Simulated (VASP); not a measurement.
Crystal: ScAl2As3.

```xyz
6
Lattice="6.1483 0.0000 0.0000 -3.0741 5.3246 0.0000 0.0000 0.0000 3.5376" Properties=species:S:1:pos:R:3 pbc="T T T"
Sc    0.0000    0.0000    1.7688
Al    0.0000    3.5497    1.7688
Al    3.0741    1.7749    1.7688
As   -1.5371    2.6623    0.0000
As    3.0741    0.0000    0.0000
As    1.5371    2.6623    0.0000
```

The cell was generated, and may not be a known phase.

- Program: VASP 6.6.1
- Task: relaxation of cell and atoms
- Functional: PBE
- Potentials or basis: VASP PAW PBE potentials, release 64 (Sc_sv, Al, As)
- Cutoff: 500 eV
- k mesh: 3 × 3 × 5
- Occupations: gaussian, width 0.2 eV
- Spin: no spin polarisation

At the start: pressure 8.1 GPa; volume 19.30 Å³/atom.

Task: How do energy, volume and symmetry change on relaxing?

Result: Over 3 steps the energy falls by 46.4 meV/atom and the volume is 21.27 Å³/atom (+10.2 %); space group P6/mmm (No. 191, to 0.1 Å) before and after.

The path:
```
step  energy change (eV)  largest force (eV/Å)  pressure (GPa)  volume (Å³)
   1              0.0000                0.0000            8.11       115.81
   2             -0.2350                0.0000           -2.45       132.98
   3             -0.2782                0.0000            0.07       127.64
```

Final structure:
```
Sc Al As
1.0
     6.33658    0.00000    0.00000
    -3.16829    5.48764    0.00000
     0.00000    0.00000    3.67066
Sc Al As
1 2 3
Direct
  0.00000 0.00000 0.50000
  0.33333 0.66667 0.50000
  0.66667 0.33333 0.50000
  0.00000 0.50000 0.00000
  0.50000 0.00000 0.00000
  0.50000 0.50000 0.00000
```

Caveat: the k points lie up to 0.38 Å⁻¹ apart in the final cell, too coarse for converged energies and pressures of a metal.

Run time: the PBE cell relaxation behind this (6 atoms in its input) needed 64 s on one MPI rank of Intel Xeon (Emerald Rapids). The command was `mpirun -np 1 vasp_std > vasp.out`. The host was shared with other jobs.
